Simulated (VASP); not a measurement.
A run of VASP 6.6.1 is set up as follows.

Contents of INCAR:

```
  ALGO = Normal
  DIPOL = 0.5 0.5 0.294
  EDIFF = 1E-7
  EDIFFG = -0.005
  ENCUT = 500
  GGA_COMPAT = False
  IBRION = 2
  IDIPOL = 3
  ISIF = 3
  ISMEAR = -1
  LASPH = True
  LATTICE_CONSTRAINTS = .TRUE. .TRUE. .FALSE.
  LCHARG = False
  LDIPOL = True
  LREAL = False
  LWAVE = False
  NELM = 120
  NELMDL = -8
  NELMIN = 4
  NSW = 80
  PREC = Accurate
  SIGMA = 0.02
```

KPOINTS

```
k-points
0
Gamma
  12 12 1
```

File POSCAR:

```
MoS2
1.0
    3.1851968054      0.0000000000      0.0000000000
   -1.5925984027      2.7584613495      0.0000000000
    0.0000000000      0.0000000000     30.5725179208
Mo S
1 2
Direct
    0.3333333333      0.6666666667      0.2943820337
    0.6666666667      0.3333333333      0.3454923977
    0.6666666667      0.3333333333      0.2432716697
```

Potentials or basis: VASP PAW LDA potentials, release 64 (Mo_sv, S).

The run is started by

```console
$ cat potpaw_LDA.64/Mo_sv/POTCAR potpaw_LDA.64/S/POTCAR > POTCAR
$ mpirun -np 1 vasp_std > vasp.out
```

What does it give for the relaxed cell?

a = 3.121 Å, b = 3.121 Å, c = 30.573 Å, α = 90.00°, β = 90.00°, γ = 120.00°.

What does it give for the band gap on the k mesh?

1.87 eV.

What does it give for the space group after relaxing (to 0.1 Å)?

P-6m2 (No. 187).

Step by step:
| step | energy change (eV) | largest force (eV/Å) | pressure (GPa) | volume (Å³) |
| --- | --- | --- | --- | --- |
| 1 | 0.0000 | 0.5901 | -1.36 | 268.62 |
| 2 | 0.0213 | 0.9055 | 1.92 | 247.48 |
| 3 | -0.0571 | 0.0518 | 0.00 | 258.58 |
| 4 | -0.0571 | 0.0656 | 0.03 | 258.38 |
| 5 | -0.0574 | 0.0297 | 0.02 | 258.03 |
| 6 | -0.0574 | 0.0054 | 0.01 | 257.79 |
| 7 | -0.0574 | 0.0079 | -0.02 | 257.98 |
| 8 | -0.0574 | 0.0006 | -0.01 | 257.88 |

Caveat: the relaxation moved the vacuum too, so the length across it says nothing of the material.

Run time: the LDA cell relaxation behind this (3 atoms in its input) took 7.9 min of wall time on one MPI rank of Intel Xeon Platinum 8259CL (Skylake/Cascade Lake). The host was shared with other jobs, which can slow a run.
